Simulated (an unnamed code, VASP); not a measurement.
Two plane-wave programs on MgBe2Te3

The input INCAR:

```
SYSTEM = MgBe2Te3
PREC = Accurate
ENCUT = 600
EDIFF = 1E-6
ISMEAR = 0
SIGMA = 0.1
LREAL = .FALSE.
LASPH = .TRUE.
NELM = 80
ALGO = Normal
ISIF = 3
LWAVE = .FALSE.
LCHARG = .FALSE.
GGA = PE
IBRION = 2
NSW = 90
EDIFFG = -0.04
```

Contents of KPOINTS:

```
regular mesh
0
G
  3 3 4
  0 0 0
```

The input POSCAR:

```
MgBe2Te3
1.0
    6.1874382100      0.0000000000      0.0000000000
   -3.0937191100      5.3584786800      0.0000000000
    0.0000000000      0.0000000000      4.2389502100
Mg Be Te
1 2 3
Direct
    0.0000000000      0.0000000000      0.5000000000
    0.3333333300      0.6666666700      0.0000000000
    0.6666666700      0.3333333300      0.0000000000
    0.5000000000      0.0000000000      0.0000000000
    0.0000000000      0.5000000000      0.0000000000
    0.5000000000      0.5000000000      0.0000000000
```

Input for the unnamed code:

```yaml
crystal:
  lattice:
    - [6.18743821, 0.0, 0.0]
    - [-3.09371911, 5.35847868, 0.0]
    - [0.0, 0.0, 4.23895021]
  atoms:
    - { symbol: Mg, position: [0.0, 0.0, 0.5] }
    - { symbol: Be, position: [0.33333333, 0.66666667, 0.0] }
    - { symbol: Be, position: [0.66666667, 0.33333333, 0.0] }
    - { symbol: Te, position: [0.5, 0.0, 0.0] }
    - { symbol: Te, position: [0.0, 0.5, 0.0] }
    - { symbol: Te, position: [0.5, 0.5, 0.0] }
basis:
  ecutwfc: 420
kpoints:
  mp_grid: { grid: [3, 3, 4] }
hamiltonian:
  xc: pbe
scf:
  occupations: { method: gaussian, width: 0.1 }
  lower_state_search: "off"
output:
  forces: true
  stress: true
  eigenvalues: true
relax:
  adjacent_minimum: "off"
  f_tol: 0.04
  max_steps: 70
  cell: { stress_tol: 0.4 }
```

Alike in both runs: task relaxation of cell and atoms; functional PBE; k mesh 3 × 3 × 4; occupations gaussian, width 0.1 eV; no spin polarisation.

|  | VASP | unnamed code |
| --- | --- | --- |
| version | VASP 6.6.1 | unnamed code |
| potentials or method | VASP PAW PBE potentials, release 64 (Mg, Be, Te), cutoff 600 eV | scalar-relativistic, plane waves, PAW |
| valence electrons in the cell | 24 | 62 |

The unnamed code gave:

| Quantity | Value |
| --- | --- |
| gap on the k mesh at the Fermi level, each at its own relaxed structure (eV) | none |
| relaxed volume (Å³/atom) | 29.91 |
| relaxed cell length with the largest relative difference (Å) | 3.210 |

What did VASP give for the same quantities?

gap on the k mesh at the Fermi level, each at its own relaxed structure (eV): none; relaxed volume (Å³/atom): 29.71; relaxed cell length with the largest relative difference (Å): 3.201.

A gap of «none» marks a metal or a gap that the smearing closes. VASP's potentials hold 24 valence electrons a cell and the unnamed code's 62, so a difference there can come from the potentials and not from the codes.

The k mesh is coarse, so the values compare programs but aren't converged. Neither program's run includes spin-orbit coupling. Noted on VASP's run: the volume moved by over 15 %.

How long it took:

- unnamed code: 79 s of wall time on 1 thread of an Intel Xeon at 2.7 GHz, started by `dft run input.yaml --threads 1 --pin off --max-ram 2560MiB --backend cpu --events-out ev --progress --plain --runs-dir out`.

Each run was timed once on a host shared with other jobs, which can slow it. The unnamed code's time covers its whole relaxation, of 16 steps. The unnamed code was a development build.
